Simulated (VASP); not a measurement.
# SiGe5 (P-3m1) in VASP: a series of runs

Runs on SiGe5. Level: PBE. Tasks: single point.

All numbers are computed with VASP 6.6.1; they aren't measurements. Logs are shortened: lines on timing, memory, paths and dates and some standing lists are left out, and cuts for length are marked.

### Step 1. The cell of the first run

Symmetry: P-3m1, No. 164, trigonal system. Conventional cell: a = 3.026 Å, b = 3.026 Å, c = 14.342 Å, α = 90.00°, β = 90.00°, γ = 120.00°. Si (site symmetry -3m) has 6 Ge at 2.78 Å and 6 Si at 3.03 Å within 3.7 Å. Within 3.7 Å of Ge (site symmetry 3m) lie 3 Si at 2.78 Å and 9 Ge at 3.03 to 3.18 Å. Ge (site symmetry 3m) has 12 Ge at 2.93 to 3.18 Å within 3.9 Å. Ge (site symmetry -3m) has 12 Ge at 2.93 to 3.03 Å within 3.9 Å.

### Step 2. Single point, PBE

INCAR

```
PREC = Accurate ; ENCUT = 520
EDIFF = 1E-6 ; ISMEAR = 0
SIGMA = 0.1 ; LREAL = F
LASPH = T ; NELM = 80
ALGO = Normal ; ISIF = 2
LWAVE = F ; LCHARG = T
GGA = PE ; LELF = T
LVHAR = T ; NBANDS = 46
```

KPOINTS

```
regular mesh
0
Gamma
  12 12 4
```

POSCAR

```
SiGe5
1.0
    3.0256147179      0.0000000000      0.0000000000
   -1.5128073589      2.6202592077      0.0000000000
    0.0000000000      0.0000000000     14.3418374338
Si Ge
1 5
Direct
    0.0000000000      0.0000000000      0.0000000000
    0.3333333333      0.6666666667      0.8492387755
    0.6666666667      0.3333333333      0.6641146242
    0.0000000000      0.0000000000      0.5000000000
    0.3333333333      0.6666666667      0.3358853758
    0.6666666667      0.3333333333      0.1507612245
```

Potentials or basis: VASP PAW PBE potentials, release 64 (Si, Ge_d).

Started as:

```bash
> cat potpaw_PBE.64/Si/POTCAR potpaw_PBE.64/Ge_d/POTCAR > POTCAR
> mpirun -np 1 vasp_std > vasp.out
```

OUTCAR:

```text
PREC = Accurate
   ENCUT = 520
   EDIFF = 1E-6
   ISMEAR = 0
   LREAL = F
   LASPH = T
   NELM = 80
   ISIF = 2
   GGA = PE

 ion  position               nearest neighbor table
   1  0.000  0.000  0.000-   2 2.78   6 2.78   2 2.78   6 2.78   6 2.78   2 2.78
   2  0.333  0.667  0.849-   1 2.78   1 2.78   1 2.78
   3  0.667  0.333  0.664-
   4  0.000  0.000  0.500-
   5  0.333  0.667  0.336-
   6  0.667  0.333  0.151-   1 2.78   1 2.78   1 2.78

  LATTYP: Found a hexagonal cell.
 ALAT       =     3.0256147179
 C/A-ratio  =     4.7401400281

  Lattice vectors:

 A1 = (   3.0256147179,   0.0000000000,   0.0000000000)
 A2 = (  -1.5128073589,   2.6202592077,   0.0000000000)
 A3 = (   0.0000000000,   0.0000000000,  14.3418374338)

Analysis of symmetry for initial positions (statically):
=====================================================================
 Subroutine PRICEL returns:
 Original cell was already a primitive cell.

 Routine SETGRP: Setting up the symmetry group for a
 hexagonal supercell.

 Subroutine GETGRP returns: Found 12 space group operations
 (whereof 12 operations were pure point group operations)
 out of a pool of 24 trial point group operations.

The static configuration has the point symmetry D_3d.

Analysis of symmetry for dynamics (positions and initial velocities):
=====================================================================
 Subroutine PRICEL returns:
 Original cell was already a primitive cell.

 Routine SETGRP: Setting up the symmetry group for a
 hexagonal supercell.

 Subroutine GETGRP returns: Found 12 space group operations
 (whereof 12 operations were pure point group operations)
 out of a pool of 24 trial point group operations.

The dynamic configuration has the point symmetry D_3d.

 Subroutine INISYM returns: Found 12 space group operations
 (whereof 12 operations are pure point group operations),
 and found     1 'primitive' translations

----------------------------------------------------------------------------------------

                                     Primitive cell

  volume of cell :     113.7006

  direct lattice vectors                    reciprocal lattice vectors
     3.025614718  0.000000000  0.000000000     0.330511348  0.190820816  0.000000000
    -1.512807359  2.620259208  0.000000000     0.000000000  0.381641632  0.000000000
     0.000000000  0.000000000 14.341837434     0.000000000  0.000000000  0.069726073

  length of vectors
     3.025614718  3.025614718 14.341837434     0.381641632  0.381641632  0.069726073

  position of ions in fractional coordinates (direct lattice)
     0.000000000  0.000000000  0.000000000
     0.333333333  0.666666667  0.849238775
     0.666666667  0.333333333  0.664114624
     0.000000000  0.000000000  0.500000000
     0.333333333  0.666666667  0.335885376
     0.666666667  0.333333333  0.150761225

  ion indices of the primitive-cell ions
   primitive index   ion index
                 1           1
                 2           2
                 3           3
                 4           4
                 5           5
                 6           6

----------------------------------------------------------------------------------------

 KPOINTS: regular mesh

Automatic generation of k-mesh.
 Grid dimensions read from file:
 generate k-points for:   12   12    4

 Generating k-lattice:

  Cartesian coordinates                     Fractional coordinates (reciprocal lattice)
     0.027542612  0.015901735  0.000000000     0.083333333 -0.000000000  0.000000000
     0.000000000  0.031803469  0.000000000     0.000000000  0.083333333  0.000000000
     0.000000000  0.000000000  0.017431518     0.000000000  0.000000000  0.250000000

  Length of vectors
     0.031803469  0.031803469  0.017431518

  Shift w.r.t. Gamma in fractional coordinates (k-lattice)
     0.000000000  0.000000000  0.000000000

 Subroutine IBZKPT returns following result:
 ===========================================

 Found     69 irreducible k-points:

 Following reciprocal coordinates:
            Coordinates               Weight
  0.000000  0.000000  0.000000      1.000000
  0.083333  0.000000  0.000000      6.000000
  0.166667  0.000000  0.000000      6.000000
  0.250000  0.000000  0.000000      6.000000
  0.333333  0.000000  0.000000      6.000000
  0.416667  0.000000  0.000000      6.000000
[... 16 lines left out ...]
  0.166667  0.000000  0.250000      6.000000
  0.000000  0.166667  0.250000      6.000000
 [... further k-points ...]
   k-points           NKPTS =     69   k-points in BZ     NKDIM =     69   number of bands    NBANDS=     46
   number of dos      NEDOS =    301   number of ions     NIONS =      6
   total plane-waves  NPLWV =  62208
   dimension x,y,z NGX =    24 NGY =   24 NGZ =  108
   dimension x,y,z NGXF=    48 NGYF=   48 NGZF=  216
   ions per type =               1   5
   NGX,Y,Z   is equivalent  to a cutoff of  13.19, 13.19, 12.52 a.u.
   NGXF,Y,Z  is equivalent  to a cutoff of  26.37, 26.37, 25.04 a.u.
 SYSTEM =  unknown system
   PREC   = accura    normal or accurate (medium, high low for compatibility)
   ISTART =      0    job   : 0-new  1-cont  2-samecut
   ICHARG =      2    charge: 1-file 2-atom 10-const
   ISPIN  =      1    spin polarized calculation?
   LNONCOLLINEAR =      F non collinear calculations
   LSORBIT =      F    spin-orbit coupling
   LASPH  =      T    aspherical Exc in radial PAW
   ENCUT  =  520.0 eV  38.22 Ry    6.18 a.u.   5.63  5.63 26.67*2*pi/ulx,y,z
   NELM   =     80;   NELMIN=  2; NELMDL= -5     # of ELM steps
   EDIFF  = 0.1E-05   stopping-criterion for ELM
   LREAL  =      F    real-space projection
   EDIFFG = 0.1E-04   stopping-criterion for IOM
   NSW    =      0    number of steps for IOM
   IBRION =     -1    ionic relax: 0-MD 1-quasi-New 2-CG
   NFREE  =      0    steps in history (QN), initial steepest desc. (CG)
   ISIF   =      2    stress and relaxation
   ISYM   =      2    0-nonsym 1-usesym 2-fastsym
   POTIM  = 0.5000    time-step for ionic-motion
   TEBEG  =    0.0;   TEEND  =   0.0 temperature during run
   PSTRESS=    0.0 pullay stress
   NELECT =      74.0000    total number of electrons
   NUPDOWN=      -1.0000    fix difference up-down
   EMIN   =  10.00;   EMAX   =-10.00  energy-range for DOS
   EFERMI =   0.00;   METHOD = LEGACY
   ISMEAR =     0;   SIGMA  =   0.10  broadening in eV -4-tet -1-fermi 0-gaus
   EFERMI_NEDOS =   21; number of points for ismear=-14 and -15
   IALGO  =     38    algorithm
   IMIX   =      4    mixing-type and parameters
     AMIX     =   0.40;   BMIX     =  1.00
     AMIX_MAG =   1.60;   BMIX_MAG =  1.00
  volume/ion in A,a.u.               =      18.95       127.88
  Fermi-wavevector in a.u.,A,eV,Ry     =   1.418724  2.680999 27.385496  2.012777
  Thomas-Fermi vector in A             =   2.539819
   LORBIT       =      0    0 simple, 1 ext, 2 COOP (PROOUT), +10 PAW based schemes
   GGA     = PE    functional components
   LHFCALC =     F    Hartree Fock is set to
   AEXX    =    0.0000 exact exchange contribution
   IVDW    =     0    specifies the selected vdW correction
   LEPSILON=     F    determine dielectric tensor
   LRPA    =     F    only Hartree local field effects (RPA)
 non-spin polarized calculation
 Gauss-broadening in eV      SIGMA  =   0.10
  energy-cutoff  :      520.00
  volume of cell :      113.70
 maximum number of plane-waves:      3095
 NGX is ok and might be reduce to    24

 number of electron      74.0000057 magnetization

 Free energy of the ion-electron system (eV)
  ---------------------------------------------------
  ext. energy  EPLUGINS =         0.00000000
  ---------------------------------------------------
  free energy    TOTEN  =       -25.70161664 eV

  energy without entropy =      -25.69048837  energy(sigma->0) =      -25.69605250

 E-fermi :   6.8416     XC(G=0): -11.0649

 val. band max:        6.8317267057   @ k =   0.4167   0.0833   0.2500
 cond. band min:       6.8778156735   @ k =   0.2500   0.0833   0.2500
 fundamental gap:      0.0460889678
 Fermi energy:         6.8415959912

 k-point     1 :       0.0000    0.0000    0.0000
  band No.  band energies     occupation
      1     -17.9738      2.00000
      2     -17.9727      2.00000
      3     -17.9624      2.00000
      4     -17.9624      2.00000
      5     -17.9585      2.00000
      6     -17.9585      2.00000
[... 38 lines left out ...]
     45      14.6696      0.00000
     46      14.6696      0.00000

 k-point     2 :       0.0833    0.0000    0.0000
  band No.  band energies     occupation
      1     -17.9718      2.00000
      2     -17.9714      2.00000
      3     -17.9626      2.00000
      4     -17.9596      2.00000
      5     -17.9575      2.00000
      6     -17.9534      2.00000
[... 38 lines left out ...]
     45      14.1598      0.00000
     46      14.2687      0.00000

 k-point     3 :       0.1667    0.0000    0.0000
  band No.  band energies     occupation
      1     -17.9747      2.00000
      2     -17.9724      2.00000
      3     -17.9583      2.00000
      4     -17.9565      2.00000
      5     -17.9563      2.00000
      6     -17.9547      2.00000
[... 38 lines left out ...]
     45      12.9834      0.00000
     46      13.3765      0.00000

 k-point     4 :       0.2500    0.0000    0.0000
  band No.  band energies     occupation
      1     -17.9832      2.00000
      2     -17.9790      2.00000
      3     -17.9630      2.00000
      4     -17.9623      2.00000
      5     -17.9532      2.00000
      6     -17.9493      2.00000
[... 920 lines left out ...]
     45      14.0898      0.00000
     46      14.5276      0.00000

 k-point    23 :       0.1667    0.0000    0.2500
  band No.  band energies     occupation
      1     -17.9747      2.00000
      2     -17.9724      2.00000
      3     -17.9583      2.00000
      4     -17.9565      2.00000
      5     -17.9563      2.00000
      6     -17.9548      2.00000
[... 38 lines left out ...]
     45      13.0314      0.00000
     46      13.2463      0.00000

 k-point    24 :       0.0000    0.1667    0.2500
  band No.  band energies     occupation
      1     -17.9747      2.00000
      2     -17.9724      2.00000
      3     -17.9583      2.00000
      4     -17.9566      2.00000
      5     -17.9563      2.00000
      6     -17.9546      2.00000
[... 38 lines left out ...]
     45      13.3270      0.00000
     46      13.6978      0.00000

 [... further k-points ...]
[... 5 lines left out ...]
  --------------------------------------------------------------------------------------
  -------------------------------------------------------------------------------------
  Total        0.0077561      0.0077561      0.0271625      0.0000000     -0.0000000      0.0000000
  in kB        0.1092923      0.1092923      0.3827525      0.0000000     -0.0000000      0.0000000
  external PRESSURE =       0.2004457 kB  Pullay stress =       0.0000000 kB

 VOLUME and BASIS-vectors are now :
 -----------------------------------------------------------------------------
  energy-cutoff  :      520.00
  volume of cell :      113.70
      direct lattice vectors                 reciprocal lattice vectors
     3.025614718  0.000000000  0.000000000     0.330511348  0.190820816  0.000000000
    -1.512807359  2.620259208  0.000000000     0.000000000  0.381641632  0.000000000
     0.000000000  0.000000000 14.341837434     0.000000000  0.000000000  0.069726073

 POSITION                                       TOTAL-FORCE (eV/Angst)
 -----------------------------------------------------------------------------------
      0.00000      0.00000      0.00000         0.000000      0.000000      0.000000
     -0.00000      1.74684     12.17964        -0.000000     -0.000000     -0.000016
      1.51281      0.87342      9.52462         0.000000     -0.000000      0.001687
      0.00000      0.00000      7.17092         0.000000      0.000000      0.000000
     -0.00000      1.74684      4.81721         0.000000      0.000000     -0.001687
      1.51281      0.87342      2.16219         0.000000     -0.000000      0.000016
 -----------------------------------------------------------------------------------
    total drift:                                0.000000     -0.000000      0.000000

  FREE ENERGIE OF THE ION-ELECTRON SYSTEM (eV)
  ---------------------------------------------------
  free  energy   TOTEN  =       -25.7016166424 eV

  energy  without entropy=      -25.6904883671  energy(sigma->0) =      -25.69605250
```

It took 4.9 min on 1 thread of AMD EPYC 7R13 (Zen 3), shared host; peak memory 0.37 GiB.

Results:

* Free energy: -25.7016 eV
* Pressure: 0.0 GPa
* Band gap on the k mesh: zero (bands 37 and 38 overlap by 7.89 eV)

### Step 3. Single point, PBE

This run uses another cell than the first one, of 18.60 Å³/atom.

INCAR

```
SYSTEM = SiGe5
PREC = Accurate
ENCUT = 520
EDIFF = 1E-6
ISMEAR = 0
SIGMA = 0.1
LREAL = .False.
LASPH = .True.
NELM = 60
ALGO = Normal
ISIF = 2
LWAVE = .False.
LCHARG = .False.
GGA = PE
NBANDS = 46
```

KPOINTS

```
Automatic mesh
0
Gamma
  6 6 2
  0 0 0
```

POSCAR

```
SiGe5
1.0
    2.9741705000      0.0000000000      0.0000000000
   -1.4870852500      2.5757072100      0.0000000000
    0.0000000000      0.0000000000     14.5704002900
Si Ge
1 5
Direct
    0.0000000000      0.0000000000      0.0000000000
    0.3333333300      0.6666666700      0.8333333300
    0.6666666700      0.3333333300      0.6666666700
    0.0000000000      0.0000000000      0.5000000000
    0.3333333300      0.6666666700      0.3333333300
    0.6666666700      0.3333333300      0.1666666700
```

Potentials or basis: VASP PAW PBE potentials, release 64 (Si, Ge_d).

Started as:

```bash
> cat potpaw_PBE.64/Si/POTCAR potpaw_PBE.64/Ge_d/POTCAR > POTCAR
> mpirun -np 1 vasp_std > vasp.out
```

It took 48 s on 1 thread of Oxide Virtual Turin-like, shared host; peak memory 0.21 GiB.

Results (log left out):

* Free energy: -25.2472 eV
* Pressure: 2.1 GPa
* Largest force: 0.349 eV/Å
* Band gap on the k mesh: zero (bands 37 and 38 overlap by 9.26 eV)

Forces in eV/Å, atoms in the order of the input:
```
Si   0.000  0.000  0.000
Ge   0.000  0.000  0.349
Ge   0.000  0.000 -0.004
Ge   0.000  0.000  0.000
Ge   0.000  0.000  0.004
Ge   0.000  0.000 -0.349
```

Stress tensor (GPa, compression positive):
```
2.93 0.00 0.00
0.00 2.93 0.00
0.00 0.00 0.37
```

Levels at points of the mesh, in eV from the Fermi level:
```tsv
k point	band 34	band 35	band 36	band 37	band 38	band 39	band 40	band 41
(0.00, 0.00, 0.00)	-1.71	4.21	4.21	6.77	6.77	7.10	7.10	7.20
(0.50, 0.00, 0.00)	-4.29	-4.29	-2.17	-2.05	-0.12	-0.04	2.57	2.58
(0.00, 0.00, 0.50)	1.12	1.14	6.78	6.78	6.98	6.98	7.23	7.26
(0.50, 0.00, 0.50)	-3.39	-3.35	-2.98	-2.90	1.06	1.07	1.34	1.37
```

Caveat: the k points lie up to 0.41 Å⁻¹ apart, too coarse for converged energies and pressures of a metal.

(Continued in part 2 of 2.)

The gap in the log of VASP goes by the Fermi energy; the results here count the filled bands.